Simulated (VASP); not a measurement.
# HfO2 (Fm-3m) in VASP: further runs

HfO2 is run at these levels: PBE; tasks: single point.

Program: VASP 6.6.1. These are calculated values, not measurements. Logs are shortened: lines on timing, memory, paths and dates and some standing lists are left out, and cuts for length are marked.

## (1) The cell of the first run

Symmetry: Fm-3m, No. 225, cubic system. The conventional cell has a = 5.030 Å, b = 5.030 Å, c = 5.030 Å, α = 90.00°, β = 90.00°, γ = 90.00°. Within 2.9 Å of Hf (site symmetry m-3m) lie 8 O at 2.18 Å. Within 2.9 Å of O (site symmetry -43m) lie 4 Hf at 2.18 Å and 6 O at 2.51 to 2.52 Å.

## (2) Single point, PBE

INCAR

```
SYSTEM = HfO2
ALGO = Normal
EDIFF = 1E-6
ENCUT = 600
GGA = PE
GGA_COMPAT = .False.
ISIF = 2
ISMEAR = 0
LASPH = .True.
LCHARG = .False.
LREAL = .False.
LWAVE = .False.
NBANDS = 18
NELM = 120
PREC = Accurate
SIGMA = 0.1
```

KPOINTS

```
k-points
0
Gamma
  6 6 6
  0 0 0
```

POSCAR

```
HfO2
1.0
    0.0000000000      2.5150000000      2.5150000000
    2.5150000000      0.0000000000      2.5150000000
    2.5150000000      2.5150000000      0.0000000000
Hf O
1 2
Direct
    0.0000000000      0.0000000000      0.0000000000
    0.2500000000      0.2500000000      0.2500000000
    0.7500000000      0.7500000000      0.7500000000
```

Potentials or basis: VASP PAW PBE potentials, release 64 (Hf_pv, O).

Started as:

```console
cat potpaw_PBE.64/Hf_pv/POTCAR potpaw_PBE.64/O/POTCAR > POTCAR
mpirun -np 1 vasp_std > vasp.out
```

OUTCAR:

```text
SYSTEM = HfO2
   EDIFF = 1E-6
   ENCUT = 600
   GGA = PE
   ISIF = 2
   ISMEAR = 0
   LASPH = .True.
   LREAL = .False.
   NELM = 120
   PREC = Accurate

 ion  position               nearest neighbor table
   1  0.000  0.000  0.000-   3 2.18   3 2.18   3 2.18   2 2.18   3 2.18   2 2.18   2 2.18   2 2.18

   2  0.250  0.250  0.250-   1 2.18   1 2.18   1 2.18   1 2.18
   3  0.750  0.750  0.750-   1 2.18   1 2.18   1 2.18   1 2.18

  LATTYP: Found a face centered cubic cell.
 ALAT       =     5.0300000000

  Lattice vectors:

 A1 = (   0.0000000000,   2.5150000000,   2.5150000000)
 A2 = (   2.5150000000,   0.0000000000,   2.5150000000)
 A3 = (   2.5150000000,   2.5150000000,   0.0000000000)

Analysis of symmetry for initial positions (statically):
=====================================================================
 Subroutine PRICEL returns:
 Original cell was already a primitive cell.

 Routine SETGRP: Setting up the symmetry group for a
 face centered cubic supercell.

 Subroutine GETGRP returns: Found 48 space group operations
 (whereof 48 operations were pure point group operations)
 out of a pool of 48 trial point group operations.

The static configuration has the point symmetry O_h .

Analysis of symmetry for dynamics (positions and initial velocities):
=====================================================================
 Subroutine PRICEL returns:
 Original cell was already a primitive cell.

 Routine SETGRP: Setting up the symmetry group for a
 face centered cubic supercell.

 Subroutine GETGRP returns: Found 48 space group operations
 (whereof 48 operations were pure point group operations)
 out of a pool of 48 trial point group operations.

The dynamic configuration has the point symmetry O_h .

 Subroutine INISYM returns: Found 48 space group operations
 (whereof 48 operations are pure point group operations),
 and found     1 'primitive' translations

----------------------------------------------------------------------------------------

                                     Primitive cell

  volume of cell :      31.8159

  direct lattice vectors                    reciprocal lattice vectors
     0.000000000  2.515000000  2.515000000    -0.198807157  0.198807157  0.198807157
     2.515000000  0.000000000  2.515000000     0.198807157 -0.198807157  0.198807157
     2.515000000  2.515000000  0.000000000     0.198807157  0.198807157 -0.198807157

  length of vectors
     3.556747109  3.556747109  3.556747109     0.344344097  0.344344097  0.344344097

  position of ions in fractional coordinates (direct lattice)
     0.000000000  0.000000000  0.000000000
     0.250000000  0.250000000  0.250000000
     0.750000000  0.750000000  0.750000000

  ion indices of the primitive-cell ions
   primitive index   ion index
                 1           1
                 2           2
                 3           3

----------------------------------------------------------------------------------------

 KPOINTS: k-points

Automatic generation of k-mesh.
 Grid dimensions read from file:
 generate k-points for:    6    6    6

 Generating k-lattice:

  Cartesian coordinates                     Fractional coordinates (reciprocal lattice)
    -0.033134526  0.033134526  0.033134526     0.166666667  0.000000000  0.000000000
     0.033134526 -0.033134526  0.033134526     0.000000000  0.166666667  0.000000000
     0.033134526  0.033134526 -0.033134526     0.000000000  0.000000000  0.166666667

  Length of vectors
     0.057390683  0.057390683  0.057390683

  Shift w.r.t. Gamma in fractional coordinates (k-lattice)
     0.000000000  0.000000000  0.000000000

 Subroutine IBZKPT returns following result:
 ===========================================

 Found     16 irreducible k-points:

 Following reciprocal coordinates:
            Coordinates               Weight
  0.000000  0.000000  0.000000      1.000000
  0.166667  0.000000  0.000000      8.000000
  0.333333  0.000000  0.000000      8.000000
  0.500000  0.000000  0.000000      4.000000
  0.166667  0.166667  0.000000      6.000000
  0.333333  0.166667  0.000000     24.000000
[... 8 lines left out ...]
 -0.333333  0.333333  0.166667     24.000000
 -0.333333  0.500000  0.166667     12.000000
   k-points           NKPTS =     16   k-points in BZ     NKDIM =     16   number of bands    NBANDS=     18
   number of dos      NEDOS =    301   number of ions     NIONS =      3
   total plane-waves  NPLWV =  21952
   dimension x,y,z NGX =    28 NGY =   28 NGZ =   28
   dimension x,y,z NGXF=    56 NGYF=   56 NGZF=   56
   ions per type =               1   2
   NGX,Y,Z   is equivalent  to a cutoff of  13.09, 13.09, 13.09 a.u.
   NGXF,Y,Z  is equivalent  to a cutoff of  26.17, 26.17, 26.17 a.u.
 SYSTEM =  HfO2
   PREC   = accura    normal or accurate (medium, high low for compatibility)
   ISTART =      0    job   : 0-new  1-cont  2-samecut
   ICHARG =      2    charge: 1-file 2-atom 10-const
   ISPIN  =      1    spin polarized calculation?
   LNONCOLLINEAR =      F non collinear calculations
   LSORBIT =      F    spin-orbit coupling
   LASPH  =      T    aspherical Exc in radial PAW
   ENCUT  =  600.0 eV  44.10 Ry    6.64 a.u.   7.10  7.10  7.10*2*pi/ulx,y,z
   NELM   =    120;   NELMIN=  2; NELMDL= -5     # of ELM steps
   EDIFF  = 0.1E-05   stopping-criterion for ELM
   LREAL  =      F    real-space projection
   EDIFFG = 0.1E-04   stopping-criterion for IOM
   NSW    =      0    number of steps for IOM
   IBRION =     -1    ionic relax: 0-MD 1-quasi-New 2-CG
   NFREE  =      0    steps in history (QN), initial steepest desc. (CG)
   ISIF   =      2    stress and relaxation
   ISYM   =      2    0-nonsym 1-usesym 2-fastsym
   POTIM  = 0.5000    time-step for ionic-motion
   TEBEG  =    0.0;   TEEND  =   0.0 temperature during run
   PSTRESS=    0.0 pullay stress
   NELECT =      22.0000    total number of electrons
   NUPDOWN=      -1.0000    fix difference up-down
   EMIN   =  10.00;   EMAX   =-10.00  energy-range for DOS
   EFERMI =   0.00;   METHOD = LEGACY
   ISMEAR =     0;   SIGMA  =   0.10  broadening in eV -4-tet -1-fermi 0-gaus
   EFERMI_NEDOS =   21; number of points for ismear=-14 and -15
   IALGO  =     38    algorithm
   IMIX   =      4    mixing-type and parameters
     AMIX     =   0.40;   BMIX     =  1.00
     AMIX_MAG =   1.60;   BMIX_MAG =  1.00
  volume/ion in A,a.u.               =      10.61        71.57
  Fermi-wavevector in a.u.,A,eV,Ry     =   1.447664  2.735688 28.514147  2.095731
  Thomas-Fermi vector in A             =   2.565593
   LORBIT       =      0    0 simple, 1 ext, 2 COOP (PROOUT), +10 PAW based schemes
   GGA     = PE    functional components
   LHFCALC =     F    Hartree Fock is set to
   AEXX    =    0.0000 exact exchange contribution
   IVDW    =     0    specifies the selected vdW correction
   LEPSILON=     F    determine dielectric tensor
   LRPA    =     F    only Hartree local field effects (RPA)
 non-spin polarized calculation
 Gauss-broadening in eV      SIGMA  =   0.10
  energy-cutoff  :      600.00
  volume of cell :       31.82
 maximum number of plane-waves:      1073
   NGX = 15   NGY = 15   NGZ = 15

 number of electron      21.9999995 magnetization

 Free energy of the ion-electron system (eV)
  ---------------------------------------------------
  ext. energy  EPLUGINS =         0.00000000
  ---------------------------------------------------
  free energy    TOTEN  =       -30.23597031 eV

  energy without entropy =      -30.23597031  energy(sigma->0) =      -30.23597031

 E-fermi :   4.9357     XC(G=0): -11.9661

 val. band max:        4.4824292339   @ k =   0.5000   0.5000   0.0000
 cond. band min:       8.3498068706   @ k =   0.5000   0.5000   0.0000
 fundamental gap:      3.8673776367
 Fermi energy:         4.9357303642

 k-point     1 :       0.0000    0.0000    0.0000
  band No.  band energies     occupation
      1     -25.0940      2.00000
      2     -25.0940      2.00000
      3     -25.0940      2.00000
      4     -14.3986      2.00000
      5     -11.2463      2.00000
      6      -1.0077      2.00000
[... 10 lines left out ...]
     17      15.2083      0.00000
     18      18.1353      0.00000

 k-point     2 :       0.1667    0.0000    0.0000
  band No.  band energies     occupation
      1     -25.2226      2.00000
      2     -25.1080      2.00000
      3     -25.1080      2.00000
      4     -14.0227      2.00000
      5     -11.5420      2.00000
      6      -0.7412      2.00000
[... 10 lines left out ...]
     17      14.7589      0.00000
     18      18.0113      0.00000

 k-point     3 :       0.3333    0.0000    0.0000
  band No.  band energies     occupation
      1     -25.4635      2.00000
      2     -25.1356      2.00000
      3     -25.1356      2.00000
      4     -13.3382      2.00000
      5     -11.9367      2.00000
      6      -0.2005      2.00000
[... 10 lines left out ...]
     17      14.2793      0.00000
     18      16.9565      0.00000

 k-point     4 :       0.5000    0.0000    0.0000
  band No.  band energies     occupation
      1     -25.5770      2.00000
      2     -25.1493      2.00000
      3     -25.1493      2.00000
      4     -13.1305      2.00000
      5     -11.9376      2.00000
      6       0.0523      2.00000
[... 10 lines left out ...]
     17      14.1234      0.00000
     18      17.3864      0.00000

 k-point     5 :       0.1667    0.1667    0.0000
  band No.  band energies     occupation
      1     -25.2330      2.00000
      2     -25.1285      2.00000
      3     -25.1285      2.00000
      4     -13.8830      2.00000
      5     -11.6456      2.00000
      6      -0.6909      2.00000
[... 10 lines left out ...]
     17      14.5966      0.00000
     18      17.9950      0.00000

 k-point     6 :       0.3333    0.1667    0.0000
  band No.  band energies     occupation
      1     -25.4075      2.00000
      2     -25.1712      2.00000
      3     -25.1594      2.00000
      4     -13.2416      2.00000
      5     -12.0313      2.00000
      6      -0.2850      2.00000
[... 10 lines left out ...]
     17      14.5158      0.00000
     18      17.8132      0.00000

 k-point     7 :       0.5000    0.1667    0.0000
  band No.  band energies     occupation
      1     -25.5306      2.00000
      2     -25.2290      2.00000
      3     -25.1698      2.00000
      4     -12.8905      2.00000
      5     -12.0883      2.00000
      6      -0.3752      2.00000
[... 10 lines left out ...]
     17      15.0989      0.00000
     18      17.6560      0.00000

 k-point     8 :      -0.3333    0.1667    0.0000
  band No.  band energies     occupation
      1     -25.4911      2.00000
      2     -25.2423      2.00000
      3     -25.1495      2.00000
      4     -12.9546      2.00000
      5     -12.1037      2.00000
      6      -0.4638      2.00000
[... 10 lines left out ...]
     17      15.2163      0.00000
     18      17.5186      0.00000

 k-point     9 :      -0.1667    0.1667    0.0000
  band No.  band energies     occupation
      1     -25.3429      2.00000
      2     -25.1789      2.00000
      3     -25.1185      2.00000
      4     -13.5111      2.00000
      5     -11.8768      2.00000
      6      -0.6209      2.00000
[... 10 lines left out ...]
     17      14.5427      0.00000
     18      17.8347      0.00000

 k-point    10 :       0.3333    0.3333    0.0000
  band No.  band energies     occupation
      1     -25.4878      2.00000
      2     -25.1969      2.00000
      3     -25.1969      2.00000
      4     -12.7518      2.00000
      5     -12.3122      2.00000
      6      -0.9507      2.00000
[... 10 lines left out ...]
     17      14.2952      0.00000
     18      18.0851      0.00000

 k-point    11 :       0.5000    0.3333    0.0000
  band No.  band energies     occupation
      1     -25.5404      2.00000
      2     -25.2739      2.00000
      3     -25.2105      2.00000
      4     -12.5115      2.00000
      5     -12.2853      2.00000
      6      -1.5334      2.00000
[... 10 lines left out ...]
     17      16.4678      0.00000
     18      18.0859      0.00000

 k-point    12 :      -0.3333    0.3333    0.0000
  band No.  band energies     occupation
      1     -25.4374      2.00000
      2     -25.4050      2.00000
      3     -25.1870      2.00000
      4     -12.5494      2.00000
      5     -12.2407      2.00000
      6      -1.0442      2.00000
[... 10 lines left out ...]
     17      16.6578      0.00000
     18      18.0392      0.00000

 k-point    13 :       0.5000    0.5000    0.0000
  band No.  band energies     occupation
      1     -25.6052      2.00000
      2     -25.2308      2.00000
      3     -25.2308      2.00000
      4     -12.5994      2.00000
      5     -12.1023      2.00000
      6      -2.1398      2.00000
[... 10 lines left out ...]
     17      18.0164      0.00000
     18      18.0742      0.00000

 k-point    14 :       0.5000    0.3333    0.1667
  band No.  band energies     occupation
      1     -25.4723      2.00000
      2     -25.2785      2.00000
      3     -25.1819      2.00000
      4     -12.6891      2.00000
      5     -12.2859      2.00000
      6      -0.6045      2.00000
[... 10 lines left out ...]
     17      15.6344      0.00000
     18      18.0374      0.00000

 k-point    15 :      -0.3333    0.3333    0.1667
  band No.  band energies     occupation
      1     -25.4715      2.00000
      2     -25.3561      2.00000
      3     -25.2019      2.00000
      4     -12.5454      2.00000
      5     -12.2449      2.00000
      6      -0.5916      2.00000
[... 10 lines left out ...]
     17      16.4757      0.00000
     18      18.0272      0.00000

 k-point    16 :      -0.3333    0.5000    0.1667
  band No.  band energies     occupation
      1     -25.5148      2.00000
      2     -25.3277      2.00000
      3     -25.2326      2.00000
      4     -12.4697      2.00000
      5     -12.2214      2.00000
      6      -1.5151      2.00000
[... 10 lines left out ...]
     17      17.7676      0.00000
     18      18.0882      0.00000

------------------------ aborting loop because EDIFF is reached ----------------------------------------

  FORCE on cell =-STRESS in cart. coord.  units (eV):
  Direction    XX          YY          ZZ          XY          YZ          ZX
  --------------------------------------------------------------------------------------
  -------------------------------------------------------------------------------------
  Total        1.2818160      1.2818160      1.2818160     -0.0000000      0.0000000     -0.0000000
  in kB       64.5494137     64.5494137     64.5494137     -0.0000000      0.0000000     -0.0000000
  external PRESSURE =      64.5494137 kB  Pullay stress =       0.0000000 kB

 VOLUME and BASIS-vectors are now :
 -----------------------------------------------------------------------------
  energy-cutoff  :      600.00
  volume of cell :       31.82
      direct lattice vectors                 reciprocal lattice vectors
     0.000000000  2.515000000  2.515000000    -0.198807157  0.198807157  0.198807157
     2.515000000  0.000000000  2.515000000     0.198807157 -0.198807157  0.198807157
     2.515000000  2.515000000  0.000000000     0.198807157  0.198807157 -0.198807157

 POSITION                                       TOTAL-FORCE (eV/Angst)
 -----------------------------------------------------------------------------------
      0.00000      0.00000      0.00000         0.000000     -0.000000     -0.000000
      1.25750      1.25750      1.25750         0.000000      0.000000      0.000000
      3.77250      3.77250      3.77250        -0.000000     -0.000000     -0.000000
 -----------------------------------------------------------------------------------
    total drift:                                0.000000      0.000000      0.000000

  FREE ENERGIE OF THE ION-ELECTRON SYSTEM (eV)
  ---------------------------------------------------
  free  energy   TOTEN  =       -30.2359703052 eV

  energy  without entropy=      -30.2359703052  energy(sigma->0) =      -30.23597031
```

It took 11 s on 1 thread of Intel Xeon Platinum 8488C (Sapphire Rapids), shared host; peak memory 0.16 GiB.

Results:

| Property | Result |
| --- | --- |
| Free energy | -30.2360 eV |
| Pressure | 6.5 GPa |
| Band gap on the k mesh | 3.87 eV |

Caveat: the cell stands under pressure; spin-orbit coupling is left out, which moves the levels of the heavy elements. A k mesh can miss the band edges.

(Continued in part 2 of 2.)
